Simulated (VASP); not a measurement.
Here is a VASP 6.6.1 calculation.

INCAR

```
SYSTEM = MgO2
ALGO = Normal ; EDIFF = 1E-6
ENCUT = 600 ; GGA = PS
GGA_COMPAT = .FALSE. ; ISIF = 2
ISMEAR = 0 ; LASPH = .TRUE.
LCHARG = .TRUE. ; LELF = .TRUE.
LREAL = .FALSE. ; LVHAR = .TRUE.
LWAVE = .FALSE. ; NBANDS = 23
NELM = 120 ; PREC = Accurate
SIGMA = 0.05
```

KPOINTS

```
k-points
0
G
  8 8 6
  0 0 0
```

Contents of POSCAR:

```
MgO2
1.0
   -1.5839843869      2.7435414365      0.0000000000
    1.5839843869      0.9145138122      3.4568788297
    3.1679687738      1.8290276243     -3.4568788297
Mg O
2 4
Direct
   -0.0232325522     -0.0121676021      0.0033622057
    0.5232325522      0.5121676021      0.4966377943
    0.0221898050      0.8670578246      0.5725244570
    0.4778101950      0.3496783258      0.0691074678
    0.0221898050      0.1503216742      0.4308925322
    0.4778101950      0.6329421754      0.9274755430
```

Potentials or basis: VASP PAW PBE potentials, release 64 (Mg, O).

Command:

```console
$ cat potpaw_PBE.64/Mg/POTCAR potpaw_PBE.64/O/POTCAR > POTCAR
$ mpirun -np 1 vasp_std > vasp.out
```

What does it give for the band gap on the k mesh?

2.44 eV.

Estimate the largest force.

0.342 eV/Å.

Stress tensor (GPa, compression positive):
```
-1.11  0.20  0.02
 0.20 -1.14  0.04
 0.02  0.04  1.20
```

Caveat: the cell differs from its parent crystal (atoms displaced along several vibrational modes); the PAW data sets were made with another functional, which shifts forces and pressure a little. A k mesh can miss the band edges.

Run time: the PBEsol single point behind this (6 atoms in its input) took 5.7 min of wall time on one MPI rank of virtual AMD Turin. The host was shared with other jobs.
